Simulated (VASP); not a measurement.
# AgCl (Fmm2) in VASP: notebook, part 2 of 2

VASP 6.6.1.

## Step 3: Single point, PBE (atoms displaced along a vibrational mode, the cell strained)

The input, INCAR:

```
SYSTEM = AgCl
PREC     = Accurate       ! precision mode
ENCUT    = 520            ! plane-wave cutoff, eV
EDIFF    = 1E-7           ! SCF threshold, eV
ISMEAR   = 0              ! smearing method
SIGMA    = 0.05           ! smearing width, eV
LREAL    = .FALSE.        ! projectors in reciprocal space
LASPH    = .TRUE.         ! aspherical terms in the spheres
NELM     = 80             ! most SCF steps
ALGO     = Normal         ! electronic algorithm
ISIF     = 2              ! what is computed and relaxed
LWAVE    = .FALSE.        ! write WAVECAR
LCHARG   = .FALSE.        ! write CHGCAR
GGA      = PE             ! functional
NBANDS   = 16             ! bands
```

The input, KPOINTS:

```
regular mesh
0
G
  8 8 8
  0 0 0
```

The input, POSCAR:

```
AgCl
1.0
    0.0000000000      2.9182637648      2.8060228508
    2.9182637648      0.0000000000      2.8060228508
    2.9182637648      2.9182637648      0.0000000000
Ag Cl
1 1
Direct
    0.4625801134      0.5374198866      0.5374198866
    0.1138622231     -0.1138622231     -0.1138622231
```

Potentials or basis: VASP PAW PBE potentials, release 64 (Ag, Cl).

On the command line:

```sh
cat potpaw_PBE.64/Ag/POTCAR potpaw_PBE.64/Cl/POTCAR > POTCAR
mpirun -np 1 vasp_std > vasp.out
```

Wall time 57 s (1 thread of Intel Xeon Platinum 8488C (Sapphire Rapids), shared host); peak memory 0.21 GiB.

It converged, with:

* Free energy: -4.2877 eV
* Pressure: 13.0 GPa
* Largest force: 5.897 eV/Å
* Band gap on the k mesh: 1.32 eV (least direct gap 1.66 eV)

Forces in eV/Å, atoms in the order of the input:
```
Ag  -5.897  0.000  0.000
Cl   5.897  0.000  0.000
```

Stress tensor (GPa, compression positive):
```
41.33  0.00  0.00
 0.00 -1.26  0.00
 0.00  0.00 -1.20
```

Levels at points of the mesh, in eV from the valence-band top:
| k point | band 5 | band 6 | band 7 | band 8 | band 9 | band 10 | band 11 | band 12 | band 13 | band 14 |
| --- | --- | --- | --- | --- | --- | --- | --- | --- | --- | --- |
| (0.00, 0.00, 0.00) | -2.63 | -2.57 | -0.77 | -0.65 | -0.34 | 1.32 | 8.87 | 9.02 | 9.53 | 11.54 |
| (0.50, 0.00, 0.00) | -2.61 | -2.60 | -1.96 | -0.74 | -0.45 | 4.55 | 5.53 | 7.93 | 9.07 | 11.74 |
| (0.50, 0.50, 0.00) | -2.58 | -2.38 | -2.33 | -1.01 | -0.91 | 2.74 | 5.96 | 8.13 | 11.80 | 12.77 |
| (0.50, 0.00, 0.50) | -2.54 | -2.39 | -2.31 | -0.82 | -0.78 | 2.72 | 6.17 | 7.75 | 12.30 | 12.76 |
| (0.00, 0.50, 0.50) | -2.88 | -2.41 | -2.37 | -2.21 | -2.00 | 2.86 | 7.84 | 9.33 | 10.66 | 11.15 |

Caveat: the cell differs from its parent crystal (atoms displaced along a vibrational mode, the cell strained); the stress differs along the axes, from -1 to 41 GPa; forces of over 1 eV/Å act on the atoms, so gaps and moduli don't describe the material at rest. A k mesh can miss the band edges.

## Step 4: Single point, PBE (atoms displaced along a vibrational mode, the cell strained)

The input, INCAR:

```
SYSTEM = AgCl
ALGO     = Normal         ! electronic algorithm
EDIFF    = 1E-6           ! SCF threshold, eV
ENCUT    = 520            ! plane-wave cutoff, eV
GGA      = PE             ! functional
ISIF     = 2              ! what is computed and relaxed
ISMEAR   = 0              ! smearing method
LASPH    = .TRUE.         ! aspherical terms in the spheres
LCHARG   = .FALSE.        ! write CHGCAR
LREAL    = .FALSE.        ! projectors in reciprocal space
LWAVE    = .FALSE.        ! write WAVECAR
NBANDS   = 16             ! bands
NELM     = 60             ! most SCF steps
PREC     = Accurate       ! precision mode
SIGMA    = 0.05           ! smearing width, eV
```

The input, KPOINTS:

```
k-points
0
G
  8 8 8
  0 0 0
```

The input, POSCAR:

```
AgCl
1.0
    0.0000000000      2.9182637648      2.8060228508
    2.9182637648      0.0000000000      2.8060228508
    2.9182637648      2.9182637648      0.0000000000
Ag Cl
1 1
Direct
    0.4925160227      0.5074839773      0.5074839773
    0.0227724446     -0.0227724446     -0.0227724446
```

On the command line:

```sh
cat potpaw_PBE.64/Ag/POTCAR potpaw_PBE.64/Cl/POTCAR > POTCAR
mpirun -np 1 vasp_std > vasp.out
```

Wall time 49 s (1 thread of Intel Xeon Platinum 8488C (Sapphire Rapids), shared host); peak memory 0.21 GiB.

The run converged. Its results:

```
Free energy            : -5.3654 eV
Pressure               : -2.4 GPa
Largest force          : 0.038 eV/Å
Band gap on the k mesh : 0.91 eV (least direct gap 2.36 eV)
```

Forces in eV/Å, atoms in the order of the input:
```
Ag  -0.038  0.000  0.000
Cl   0.038  0.000  0.000
```

Stress tensor (GPa, compression positive):
```
-1.98  0.00  0.00
 0.00 -2.60  0.00
 0.00  0.00 -2.66
```

Levels at points of the mesh, in eV from the valence-band top:
```tsv
k point	band 5	band 6	band 7	band 8	band 9	band 10	band 11	band 12	band 13	band 14
(0.00, 0.00, 0.00)	-2.13	-2.08	-1.76	-1.70	-1.45	0.91	10.65	10.71	10.75	12.14
(0.50, 0.00, 0.00)	-1.86	-1.84	-1.58	-0.19	0.00	4.48	5.90	7.67	8.00	13.03
(0.50, 0.50, 0.00)	-2.10	-1.76	-1.76	-1.75	-1.71	2.51	7.83	8.48	10.79	10.82
(0.50, 0.00, 0.50)	-2.11	-1.77	-1.74	-1.74	-1.70	2.51	8.06	8.08	10.81	11.37
(0.00, 0.50, 0.50)	-2.36	-1.94	-1.77	-1.75	-1.73	2.51	8.15	8.19	10.73	11.26
```

Caveat: the cell differs from its parent crystal (atoms displaced along a vibrational mode, the cell strained). A k mesh can miss the band edges.

## Step 5: Single point, PBE (atoms displaced along a vibrational mode, the cell strained)

The input, INCAR:

```
SYSTEM = AgCl
PREC = Accurate
ENCUT = 520
EDIFF = 1E-6
ISMEAR = 0
SIGMA = 0.05
LREAL = .FALSE.
LASPH = .TRUE.
NELM = 60
ALGO = Normal
ISIF = 2
LWAVE = .FALSE.
LCHARG = .TRUE.
GGA = PE
LELF = .TRUE.
LVHAR = .TRUE.
NBANDS = 16
```

The input, KPOINTS:

```
regular mesh
0
G
  8 8 8
  0 0 0
```

The input, POSCAR:

```
AgCl
1.0
    0.0000000000      2.9182637648      2.8060228508
    2.9182637648      0.0000000000      2.8060228508
    2.9182637648      2.9182637648      0.0000000000
Ag Cl
1 1
Direct
    0.4850320454      0.5149679546      0.5149679546
    0.0455448893     -0.0455448893     -0.0455448893
```

On the command line:

```sh
cat potpaw_PBE.64/Ag/POTCAR potpaw_PBE.64/Cl/POTCAR > POTCAR
mpirun -np 1 vasp_std > vasp.out
```

Wall time 51 s (1 thread of Intel Xeon Platinum 8488C (Sapphire Rapids), shared host); peak memory 0.21 GiB.

It converged, with:

- Free energy: -5.3445 eV
- Pressure: -1.4 GPa
- Largest force: 0.244 eV/Å
- Band gap on the k mesh: 1.03 eV (least direct gap 1.91 eV)

Forces on the atoms (eV/Å):
```
Ag  -0.244  0.000  0.000
Cl   0.244  0.000  0.000
```

Stress tensor (GPa, compression positive):
```
 0.53  0.00  0.00
 0.00 -2.39  0.00
 0.00  0.00 -2.43
```

Levels at points of the mesh, in eV from the valence-band top:
```csv
k point,band 5,band 6,band 7,band 8,band 9,band 10,band 11,band 12,band 13,band 14
"(0.00, 0.00, 0.00)",-2.05,-1.99,-1.35,-1.34,-0.88,1.03,10.39,10.46,10.60,11.92
"(0.50, 0.00, 0.00)",-1.81,-1.80,-1.51,-0.16,0.00,4.62,5.96,7.90,8.22,12.91
"(0.50, 0.50, 0.00)",-1.71,-1.68,-1.68,-1.65,-1.40,2.67,7.57,8.55,11.16,11.21
"(0.50, 0.00, 0.50)",-1.72,-1.67,-1.67,-1.66,-1.30,2.67,7.81,8.16,11.17,11.74
"(0.00, 0.50, 0.50)",-2.28,-1.85,-1.71,-1.70,-1.69,2.68,8.26,8.42,10.83,11.37
```

Caveat: the cell differs from its parent crystal (atoms displaced along a vibrational mode, the cell strained).

## Step 6: Single point, PBE (atoms displaced along a vibrational mode, the cell strained)

The input, INCAR:

```
PREC = Accurate
ENCUT = 520
EDIFF = 1E-6
ISMEAR = 0
SIGMA = 0.05
LREAL = F
LASPH = T
NELM = 60
ALGO = Normal
ISIF = 2
LWAVE = F
LCHARG = T
GGA = PE
LELF = T
LVHAR = T
NBANDS = 16
```

The input, KPOINTS:

```
regular mesh
0
Gamma
  8 8 8
```

The input, POSCAR:

```
AgCl
1.0
    0.0000000000      2.9182637648      2.8060228508
    2.9182637648      0.0000000000      2.8060228508
    2.9182637648      2.9182637648      0.0000000000
Ag Cl
1 1
Direct
    0.4700640907      0.5299359093      0.5299359093
    0.0910897785     -0.0910897785     -0.0910897785
```

Potentials or basis: VASP PAW PBE potentials, release 64 (Ag, Cl).

On the command line:

```sh
cat potpaw_PBE.64/Ag/POTCAR potpaw_PBE.64/Cl/POTCAR > POTCAR
mpirun -np 1 vasp_std > vasp.out
```

It took 47 s on 1 thread of Intel Xeon Platinum 8488C (Sapphire Rapids), shared host; peak memory 0.21 GiB.

The run converged. Its results:

| Quantity | Value |
| --- | --- |
| Free energy | -4.9828 eV |
| Pressure | 5.0 GPa |
| Largest force | 2.423 eV/Å |
| Band gap on the k mesh | 1.25 eV (least direct gap 1.47 eV) |

Forces in eV/Å, atoms in the order of the input:
```
Ag  -2.423  0.000  0.000
Cl   2.423  0.000  0.000
```

Stress tensor (GPa, compression positive):
```
18.18  0.00  0.00
 0.00 -1.68  0.00
 0.00  0.00 -1.64
```

Levels at points of the mesh, in eV from the valence-band top:
| k point | band 7 | band 8 | band 9 | band 10 | band 11 | band 12 |
| --- | --- | --- | --- | --- | --- | --- |
| (0.00, 0.00, 0.00) | -0.83 | -0.74 | -0.22 | 1.25 | 9.50 | 9.61 |
| (0.50, 0.00, 0.00) | -1.64 | -0.41 | -0.20 | 4.73 | 5.83 | 8.08 |
| (0.50, 0.50, 0.00) | -1.88 | -1.02 | -0.96 | 2.86 | 6.63 | 8.43 |
| (0.50, 0.00, 0.50) | -1.86 | -0.95 | -0.76 | 2.85 | 6.85 | 8.04 |
| (0.00, 0.50, 0.50) | -1.96 | -1.95 | -1.82 | 2.93 | 8.14 | 9.10 |

Caveat: the cell differs from its parent crystal (atoms displaced along a vibrational mode, the cell strained); the stress differs along the axes, from -2 to 18 GPa; forces of over 1 eV/Å act on the atoms, so gaps and moduli don't describe the material at rest. A k mesh can miss the band edges.

## Step 7: Overview

```csv
cell,gap on the mesh (eV),pressure (GPa),largest force (eV/Å)
"as given, atomic positions A",1.19,0.7,0.87
"as given, atomic positions B",1.32,13.0,5.90
"as given, atomic positions C",0.91,-2.4,0.04
"as given, atomic positions D",1.03,-1.4,0.24
"as given, atomic positions E",1.25,5.0,2.42
```

Alike in all rows: task single point; level PBE; potentials or basis VASP PAW PBE potentials, release 64 (Ag, Cl); no spin polarisation; k mesh 8 × 8 × 8; cutoff (eV) 520; smearing gaussian 0.05 eV.

Caveats: forces of over 1 eV/Å act on the atoms, so gaps and moduli don't describe the material at rest (at least some runs); the stress differs along the axes, from -2 to 6 GPa (at least some runs); the stress differs along the axes, from -1 to 41 GPa (at least some runs); the stress differs along the axes, from -2 to 18 GPa (at least some runs).

Total energies depend on the potentials used, so only differences within one code and one set of settings carry meaning.
